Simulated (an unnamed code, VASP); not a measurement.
**Two plane-wave programs on La**

```xyz
4
Lattice="3.7735 0.0000 0.0000 -1.8868 3.2680 0.0000 0.0000 0.0000 12.1518" Properties=species:S:1:pos:R:3 pbc="T T T"
La    0.0000    0.0000    0.0000
La    0.0000    0.0000    6.0759
La    0.0000    2.1786    3.0380
La    1.8868    1.0893    9.1139
```

Alike in both runs: functional PBE; k mesh 12 × 12 × 4; occupations fermi-dirac, width 0.15 eV; no spin polarisation.

The unnamed code relaxed the structure, and its values are those at the end. VASP's run is a single point on that final structure, the one shown.

|  | VASP | unnamed code |
| --- | --- | --- |
| version | VASP 6.6.1 | unnamed code |
| potentials or method | VASP PAW PBE potentials, release 64 (La) | scalar-relativistic, plane waves, PAW |
| plane-wave cutoff (eV) | 520 | 420 |
| valence electrons in the cell | 44 | 44 |

|  | VASP | unnamed code | unnamed code less VASP |
| --- | --- | --- | --- |
| gap on the k mesh at the Fermi level (eV) | none | none | - |
| pressure (GPa) | 0.1 | 0.0 | -0.06 |

A gap of «none» marks a metal or a gap that the smearing closes.

Spin-orbit coupling is off throughout.

Time and hardware:

- unnamed code: 9.1 s of wall time on 8 threads of an Intel Xeon Platinum 8559C (Emerald Rapids), started by `dft run input.yaml --threads 8 --pin off --max-ram 22528MiB --backend cpu --events-out ev --progress --plain --runs-dir out`.

Each time is that of a single run on a host shared with other jobs, which can slow it. The unnamed code's time covers its whole relaxation, of 4 steps. The unnamed code was a development build.
